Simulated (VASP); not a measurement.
# BAs in VASP: a series of runs

The runs below take BAs through single point, with PBE.

Everything below comes from runs of VASP 6.6.1. Logs are shortened: lines on timing, memory, paths and dates and some standing lists are left out, and cuts for length are marked.

### Step 1. The cell of the first run

The structure is cubic, space group F-43m (No. 216). Conventional cell: a = 4.777 Å, b = 4.777 Å, c = 4.777 Å, α = 90.00°, β = 90.00°, γ = 90.00°. Within 2.7 Å of B (site symmetry -43m) lie 4 As at 2.07 Å. As (site symmetry -43m) has 4 B at 2.07 Å within 2.7 Å.

### Step 2. Single point, PBE

File INCAR:

```
SYSTEM = BAs
  PREC = Accurate
  ENCUT = 520
  EDIFF = 1E-6
  ISMEAR = -1
  SIGMA = 0.05
  LREAL = .FALSE.
  LASPH = .TRUE.
  NELM = 100
  ALGO = Normal
  ISIF = 2
  LWAVE = .FALSE.
  LCHARG = .FALSE.
  GGA = PE
  NBANDS = 11
```

File KPOINTS:

```
regular mesh
0
G
  8 8 8
  0 0 0
```

File POSCAR:

```
BAs
1.0
    0.0000000000      2.3885000000      2.3885000000
    2.3885000000      0.0000000000      2.3885000000
    2.3885000000      2.3885000000      0.0000000000
B As
1 1
Direct
    0.0000000000      0.0000000000      0.0000000000
    0.2500000000      0.2500000000      0.2500000000
```

Potentials or basis: VASP PAW PBE potentials, release 64 (B, As).

The run is started by

```bash
> cat potpaw_PBE.64/B/POTCAR potpaw_PBE.64/As/POTCAR > POTCAR
> mpirun -np 1 vasp_std > vasp.out
```

OUTCAR:

```text
SYSTEM = BAs
   PREC = Accurate
   ENCUT = 520
   EDIFF = 1E-6
   ISMEAR = -1
   LREAL = .FALSE.
   LASPH = .TRUE.
   NELM = 100
   ISIF = 2
   GGA = PE

 ion  position               nearest neighbor table
   1  0.000  0.000  0.000-   2 2.07   2 2.07   2 2.07   2 2.07
   2  0.250  0.250  0.250-   1 2.07   1 2.07   1 2.07   1 2.07

  LATTYP: Found a face centered cubic cell.
 ALAT       =     4.7770000000

  Lattice vectors:

 A1 = (   0.0000000000,   2.3885000000,   2.3885000000)
 A2 = (   2.3885000000,   0.0000000000,   2.3885000000)
 A3 = (   2.3885000000,   2.3885000000,   0.0000000000)

Analysis of symmetry for initial positions (statically):
=====================================================================
 Subroutine PRICEL returns:
 Original cell was already a primitive cell.

 Routine SETGRP: Setting up the symmetry group for a
 face centered cubic supercell.

 Subroutine GETGRP returns: Found 24 space group operations
 (whereof 24 operations were pure point group operations)
 out of a pool of 48 trial point group operations.

The static configuration has the point symmetry T_d .

Analysis of symmetry for dynamics (positions and initial velocities):
=====================================================================
 Subroutine PRICEL returns:
 Original cell was already a primitive cell.

 Routine SETGRP: Setting up the symmetry group for a
 face centered cubic supercell.

 Subroutine GETGRP returns: Found 24 space group operations
 (whereof 24 operations were pure point group operations)
 out of a pool of 48 trial point group operations.

The dynamic configuration has the point symmetry T_d .

 Subroutine INISYM returns: Found 24 space group operations
 (whereof 24 operations are pure point group operations),
 and found     1 'primitive' translations

----------------------------------------------------------------------------------------

                                     Primitive cell

  volume of cell :      27.2525

  direct lattice vectors                    reciprocal lattice vectors
     0.000000000  2.388500000  2.388500000    -0.209336404  0.209336404  0.209336404
     2.388500000  0.000000000  2.388500000     0.209336404 -0.209336404  0.209336404
     2.388500000  2.388500000  0.000000000     0.209336404  0.209336404 -0.209336404

  length of vectors
     3.377849094  3.377849094  3.377849094     0.362581287  0.362581287  0.362581287

  position of ions in fractional coordinates (direct lattice)
     0.000000000  0.000000000  0.000000000
[... 80 lines left out ...]
   EDIFFG = 0.1E-04   stopping-criterion for IOM
   NSW    =      0    number of steps for IOM
   IBRION =     -1    ionic relax: 0-MD 1-quasi-New 2-CG
   NFREE  =      0    steps in history (QN), initial steepest desc. (CG)
   ISIF   =      2    stress and relaxation
   ISYM   =      2    0-nonsym 1-usesym 2-fastsym
   POTIM  = 0.5000    time-step for ionic-motion
   TEBEG  =    0.0;   TEEND  =   0.0 temperature during run
   PSTRESS=    0.0 pullay stress
   NELECT =       8.0000    total number of electrons
   NUPDOWN=      -1.0000    fix difference up-down
   EMIN   =  10.00;   EMAX   =-10.00  energy-range for DOS
   EFERMI =   0.00;   METHOD = LEGACY
   ISMEAR =    -1;   SIGMA  =   0.05  broadening in eV -4-tet -1-fermi 0-gaus
   EFERMI_NEDOS =   21; number of points for ismear=-14 and -15
   IALGO  =     38    algorithm
   IMIX   =      4    mixing-type and parameters
     AMIX     =   0.40;   BMIX     =  1.00
     AMIX_MAG =   1.60;   BMIX_MAG =  1.00
  volume/ion in A,a.u.               =      13.63        91.95
  Fermi-wavevector in a.u.,A,eV,Ry     =   1.088018  2.056057 16.106360  1.183784
  Thomas-Fermi vector in A             =   2.224191
   LORBIT       =      0    0 simple, 1 ext, 2 COOP (PROOUT), +10 PAW based schemes
   GGA     = PE    functional components
   LHFCALC =     F    Hartree Fock is set to
   AEXX    =    0.0000 exact exchange contribution
   IVDW    =     0    specifies the selected vdW correction
   LEPSILON=     F    determine dielectric tensor
   LRPA    =     F    only Hartree local field effects (RPA)
 non-spin polarized calculation
  energy-cutoff  :      520.00
  volume of cell :       27.25
 maximum number of plane-waves:       754
 NGX is ok and might be reduce to    28
   NGX = 13   NGY = 13   NGZ = 13

 number of electron       8.0000000 magnetization

 Free energy of the ion-electron system (eV)
  ---------------------------------------------------
  ext. energy  EPLUGINS =         0.00000000
  ---------------------------------------------------
  free energy    TOTEN  =       -11.40421523 eV

  energy without entropy =      -11.40421508  energy(sigma->0) =      -11.40421515

 E-fermi :   6.7041     XC(G=0): -10.5838

 val. band max:        6.1272429269   @ k =   0.0000   0.0000   0.0000
 cond. band min:       7.3159832847   @ k =   0.3750   0.3750   0.0000
 fundamental gap:      1.1887403578
 Fermi energy:         6.7040996180

 k-point     1 :       0.0000    0.0000    0.0000
  band No.  band energies     occupation
      1      -9.2743      2.00000
      2       6.1272      1.99998
      3       6.1272      1.99998
      4       6.1272      1.99998
      5       9.4033      0.00000
      6       9.4033      0.00000
      7       9.4033      0.00000
      8      10.8141      0.00000
      9      15.7098      0.00000
     10      19.0771      0.00000
     11      19.0771      0.00000
[... 309 lines left out ...]
 k-point    24 :      -0.3750    0.2500    0.1250
  band No.  band energies     occupation
      1      -5.8286      2.00000
      2      -2.1636      2.00000
      3       1.5664      2.00000
      4       3.0538      2.00000
      5      10.0941      0.00000
      6      10.8890      0.00000
      7      13.5852      0.00000
      8      15.1526      0.00000
      9      16.4837      0.00000
     10      20.3145      0.00000
     11      21.3730      0.00000

 [... further k-points ...]
[... 5 lines left out ...]
  --------------------------------------------------------------------------------------
  -------------------------------------------------------------------------------------
  Total        0.5825186      0.5825186      0.5825186     -0.0000000     -0.0000000      0.0000000
  in kB       34.2463765     34.2463765     34.2463765     -0.0000000     -0.0000000      0.0000000
  external PRESSURE =      34.2463765 kB  Pullay stress =       0.0000000 kB

 VOLUME and BASIS-vectors are now :
 -----------------------------------------------------------------------------
  energy-cutoff  :      520.00
  volume of cell :       27.25
      direct lattice vectors                 reciprocal lattice vectors
     0.000000000  2.388500000  2.388500000    -0.209336404  0.209336404  0.209336404
     2.388500000  0.000000000  2.388500000     0.209336404 -0.209336404  0.209336404
     2.388500000  2.388500000  0.000000000     0.209336404  0.209336404 -0.209336404

 POSITION                                       TOTAL-FORCE (eV/Angst)
 -----------------------------------------------------------------------------------
      0.00000      0.00000      0.00000         0.000000     -0.000000      0.000000
      1.19425      1.19425      1.19425        -0.000000      0.000000     -0.000000
 -----------------------------------------------------------------------------------
    total drift:                               -0.000000     -0.000000     -0.000000

  FREE ENERGIE OF THE ION-ELECTRON SYSTEM (eV)
  ---------------------------------------------------
  free  energy   TOTEN  =       -11.4042152273 eV

  energy  without entropy=      -11.4042150795  energy(sigma->0) =      -11.40421515
```

OSZICAR:

```text
N       E                     dE             d eps       ncg     rms          rms(c)
DAV:   1     0.127319647718E+02    0.12732E+02   -0.36909E+03   638   0.642E+02
DAV:   2    -0.113489052535E+02   -0.24081E+02   -0.23262E+02   872   0.109E+02
DAV:   3    -0.120426492132E+02   -0.69374E+00   -0.69194E+00   815   0.169E+01
DAV:   4    -0.120442726916E+02   -0.16235E-02   -0.16234E-02   710   0.935E-01
DAV:   5    -0.120442751813E+02   -0.24896E-05   -0.24893E-05   779   0.398E-02    0.493E+00
DAV:   6    -0.114701759876E+02    0.57410E+00   -0.15817E+00   680   0.512E+00    0.240E+00
DAV:   7    -0.114105530725E+02    0.59623E-01   -0.19380E-01   740   0.216E+00    0.985E-01
DAV:   8    -0.114037513084E+02    0.68018E-02   -0.20391E-02   710   0.811E-01    0.986E-02
DAV:   9    -0.114040523826E+02   -0.30107E-03   -0.77587E-04   731   0.161E-01    0.589E-02
DAV:  10    -0.114042091406E+02   -0.15676E-03   -0.19304E-04   679   0.847E-02    0.122E-02
DAV:  11    -0.114042150781E+02   -0.59375E-05   -0.53862E-06   777   0.156E-02    0.105E-02
DAV:  12    -0.114042152273E+02   -0.14922E-06   -0.27490E-06   662   0.904E-03
   1 F= -.11404215E+02 E0= -.11404215E+02  d E =-.147844E-06
```

Wall time 15 s (1 thread of AMD EPYC 7R43 (Zen 3), shared host); peak memory 0.12 GiB.

What came out:

```yaml
Free_energy: -11.4042 eV
Pressure: 3.4 GPa
Band_gap_on_the_k_mesh: 1.19 eV, indirect (least direct gap 3.28 eV)
```

A k mesh can miss the band edges. As with any semilocal functional, this PBE gap is likely too small.

### Step 3. Single point, PBE

File INCAR:

```
PREC = Accurate
ENCUT = 520
EDIFF = 1E-7
ISMEAR = -1
SIGMA = 0.05
LREAL = False
LASPH = True
NELM = 60
ALGO = Normal
ISIF = 2
LWAVE = False
LCHARG = False
GGA = PE
NBANDS = 11
```

File KPOINTS:

```
Automatic mesh
0
Gamma
  8 8 8
```

File POSCAR:

```
BAs
1.0
   -0.0597125000      2.3586437500      2.3586437500
    2.3586437500     -0.0597125000      2.3586437500
    2.3586437500      2.3586437500     -0.0597125000
B As
1 1
Direct
    0.0000000000      0.0000000000      0.0000000000
    0.2500000000      0.2500000000      0.2500000000
```

Potentials or basis: VASP PAW PBE potentials, release 64 (B, As).

The run is started by

```bash
> cat potpaw_PBE.64/B/POTCAR potpaw_PBE.64/As/POTCAR > POTCAR
> mpirun -np 1 vasp_std > vasp.out
```

OUTCAR:

```text
PREC = Accurate
   ENCUT = 520
   EDIFF = 1E-7
   ISMEAR = -1
   LREAL = False
   LASPH = True
   NELM = 60
   ISIF = 2
   GGA = PE

 ion  position               nearest neighbor table
   1  0.000  0.000  0.000-   2 2.02   2 2.09   2 2.09   2 2.09
   2  0.250  0.250  0.250-   1 2.02   1 2.09   1 2.09   1 2.09

  LATTYP: Found a trigonal (rhomboedric) cell.
 ALAT       =     3.3361604070
 COS(alpha) =     0.4745314753

  Lattice vectors:

 A1 = (  -0.0597125000,   2.3586437500,   2.3586437500)
 A2 = (   2.3586437500,  -0.0597125000,   2.3586437500)
 A3 = (   2.3586437500,   2.3586437500,  -0.0597125000)

Analysis of symmetry for initial positions (statically):
=====================================================================
 Subroutine PRICEL returns:
 Original cell was already a primitive cell.

 Routine SETGRP: Setting up the symmetry group for a
 trigonal (rhombohedral) supercell.

 Subroutine GETGRP returns: Found  6 space group operations
 (whereof  6 operations were pure point group operations)
 out of a pool of 12 trial point group operations.

The static configuration has the point symmetry C_3v.

Analysis of symmetry for dynamics (positions and initial velocities):
[... 165 lines left out ...]

 k-point     1 :       0.0000    0.0000    0.0000
  band No.  band energies     occupation
      1      -9.2796      2.00000
      2       6.1148      1.99998
      3       6.1148      1.99998
      4       6.1548      1.99996
      5       9.1593      0.00000
      6       9.1593      0.00000
      7       9.6448      0.00000
      8      11.1184      0.00000
      9      15.7487      0.00000
     10      19.0996      0.00000
     11      19.0996      0.00000
[... 309 lines left out ...]
 k-point    24 :       0.3750    0.1250    0.1250
  band No.  band energies     occupation
      1      -7.7063      2.00000
      2       0.2253      2.00000
      3       3.2254      2.00000
      4       4.9740      2.00000
      5       9.8311      0.00000
      6      10.7362      0.00000
      7      11.6132      0.00000
      8      13.5478      0.00000
      9      16.0907      0.00000
     10      18.5140      0.00000
     11      20.0812      0.00000

 [... further k-points ...]
[... 5 lines left out ...]
  --------------------------------------------------------------------------------------
  -------------------------------------------------------------------------------------
  Total        0.6480959      0.6480959      0.6480959      0.7614726      0.7614726      0.7614726
  in kB       38.1196952     38.1196952     38.1196952     44.7882887     44.7882887     44.7882887
  external PRESSURE =      38.1196952 kB  Pullay stress =       0.0000000 kB

 VOLUME and BASIS-vectors are now :
 -----------------------------------------------------------------------------
  energy-cutoff  :      520.00
  volume of cell :       27.24
      direct lattice vectors                 reciprocal lattice vectors
    -0.059712500  2.358643750  2.358643750    -0.204101337  0.209402670  0.209402670
     2.358643750 -0.059712500  2.358643750     0.209402670 -0.204101337  0.209402670
     2.358643750  2.358643750 -0.059712500     0.209402670  0.209402670 -0.204101337

 POSITION                                       TOTAL-FORCE (eV/Angst)
 -----------------------------------------------------------------------------------
      0.00000      0.00000      0.00000        -0.228417     -0.228417     -0.228417
      1.16439      1.16439      1.16439         0.228417      0.228417      0.228417
 -----------------------------------------------------------------------------------
    total drift:                                0.000001      0.000001      0.000001

  FREE ENERGIE OF THE ION-ELECTRON SYSTEM (eV)
  ---------------------------------------------------
  free  energy   TOTEN  =       -11.3755527186 eV

  energy  without entropy=      -11.3755525092  energy(sigma->0) =      -11.37555261
```

OSZICAR:

```text
N       E                     dE             d eps       ncg     rms          rms(c)
DAV:   1     0.125198440961E+02    0.12520E+02   -0.36872E+03  1430   0.635E+02
DAV:   2    -0.113012415063E+02   -0.23821E+02   -0.22824E+02  1856   0.105E+02
DAV:   3    -0.120184587655E+02   -0.71722E+00   -0.71592E+00  1789   0.169E+01
DAV:   4    -0.120202686458E+02   -0.18099E-02   -0.18098E-02  1597   0.967E-01
DAV:   5    -0.120202713296E+02   -0.26838E-05   -0.26842E-05  1709   0.398E-02    0.495E+00
DAV:   6    -0.114423318697E+02    0.57794E+00   -0.15935E+00  1532   0.514E+00    0.240E+00
DAV:   7    -0.113819172371E+02    0.60415E-01   -0.19456E-01  1711   0.218E+00    0.990E-01
DAV:   8    -0.113750831347E+02    0.68341E-02   -0.20697E-02  1637   0.819E-01    0.100E-01
DAV:   9    -0.113754005491E+02   -0.31741E-03   -0.83068E-04  1613   0.168E-01    0.579E-02
DAV:  10    -0.113755461995E+02   -0.14565E-03   -0.18510E-04  1509   0.837E-02    0.114E-02
DAV:  11    -0.113755520512E+02   -0.58517E-05   -0.56599E-06  1789   0.163E-02    0.917E-03
DAV:  12    -0.113755526759E+02   -0.62468E-06   -0.22575E-06  1493   0.917E-03    0.192E-03
DAV:  13    -0.113755527186E+02   -0.42712E-07   -0.85070E-08  1666   0.187E-03
   1 F= -.11375553E+02 E0= -.11375553E+02  d E =-.209408E-06
```

stdout:

```text
POSCAR found type information on POSCAR B As
 POSCAR found :  2 types and       2 ions
 scaLAPACK will be used
 LDA part: xc-table for (Slater+PW92), standard interpolation
 POSCAR, INCAR and KPOINTS ok, starting setup
 FFT: planning ... GRIDC
 FFT: planning ... GRID_SOFT
 FFT: planning ... GRID
 WAVECAR not read
 entering main loop
```

Wall time 27 s (1 thread of AMD EPYC 7R43 (Zen 3), shared host); peak memory 0.13 GiB.

Results:

```yaml
Free_energy: -11.3756 eV
Pressure: 3.8 GPa
Largest_force: 0.396 eV/Å
Band_gap_on_the_k_mesh: 1.14 eV, indirect (least direct gap 3.00 eV)
```

Forces in eV/Å, atoms in the order of the input:
```
B   -0.228 -0.228 -0.228
As   0.228  0.228  0.228
```

Stress tensor (GPa, compression positive):
```
3.81 4.48 4.48
4.48 3.81 4.48
4.48 4.48 3.81
```

A k mesh can miss the band edges. As with any semilocal functional, this PBE gap is likely too small.

### Step 4. Single point, PBE

File INCAR:

```
SYSTEM = BAs
ALGO = Normal
EDIFF = 1E-6
ENCUT = 520
GGA = PE
ISIF = 2
ISMEAR = -1
LASPH = .True.
LCHARG = .False.
LREAL = .False.
LWAVE = .False.
NBANDS = 11
NELM = 80
PREC = Accurate
SIGMA = 0.05
```

File KPOINTS:

```
k-points
0
Gamma
  8 8 8
  0 0 0
```

File POSCAR:

```
BAs
1.0
    0.0597125000      2.4183562500      2.4183562500
    2.4183562500      0.0597125000      2.4183562500
    2.4183562500      2.4183562500      0.0597125000
B As
1 1
Direct
    0.0000000000      0.0000000000      0.0000000000
    0.2500000000      0.2500000000      0.2500000000
```

The run is started by

```bash
> cat potpaw_PBE.64/B/POTCAR potpaw_PBE.64/As/POTCAR > POTCAR
> mpirun -np 1 vasp_std > vasp.out
```

It took 29 s on 1 thread of AMD EPYC 7R43 (Zen 3), shared host; peak memory 0.13 GiB.

It converged, with:

| Item | Value |
| --- | --- |
| Free energy | -11.3775 eV |
| Pressure | 3.8 GPa |
| Largest force | 0.274 eV/Å |
| Band gap on the k mesh | 1.13 eV, indirect (least direct gap 2.61 eV) |

Forces on the atoms (eV/Å):
```
B    0.158  0.158  0.158
As  -0.158 -0.158 -0.158
```

Stress tensor (GPa, compression positive):
```
 3.79 -4.12 -4.12
-4.12  3.79 -4.12
-4.12 -4.12  3.79
```

Levels at points of the mesh, in eV from the valence-band top:
```tsv
k point	band 1	band 2	band 3	band 4	band 5	band 6	band 7	band 8	band 9
(0.00, 0.00, 0.00)	-15.44	-0.11	0.00	0.00	2.61	3.49	3.49	4.82	9.59
(0.50, 0.00, 0.00)	-12.47	-8.84	-1.94	-1.91	2.48	4.48	4.95	8.78	12.56
(0.50, 0.50, 0.00)	-11.25	-8.57	-4.27	-3.95	1.18	1.63	11.24	11.28	12.95
(0.50, 0.50, 0.50)	-12.85	-8.78	-1.62	-1.62	3.14	4.92	4.92	8.99	12.65
```

### Step 5. Summary

```csv
cell,gap on the mesh (eV),pressure (GPa),largest force (eV/Å)
"a = 3.378 Å, angles 60.0°, 2 atoms",1.19,3.4,-
"a = 3.336 Å, angles 61.7°, 2 atoms",1.14,3.8,0.40
"a = 3.421 Å, angles 58.4°, 2 atoms",1.13,3.8,0.27
```

Alike in all rows: task single point; level PBE; potentials or basis VASP PAW PBE potentials, release 64 (B, As); no spin polarisation; k mesh 8 × 8 × 8; cutoff (eV) 520; smearing fermi-dirac 0.05 eV.

Total energies depend on the potentials used, so only differences within one code and one set of settings carry meaning.
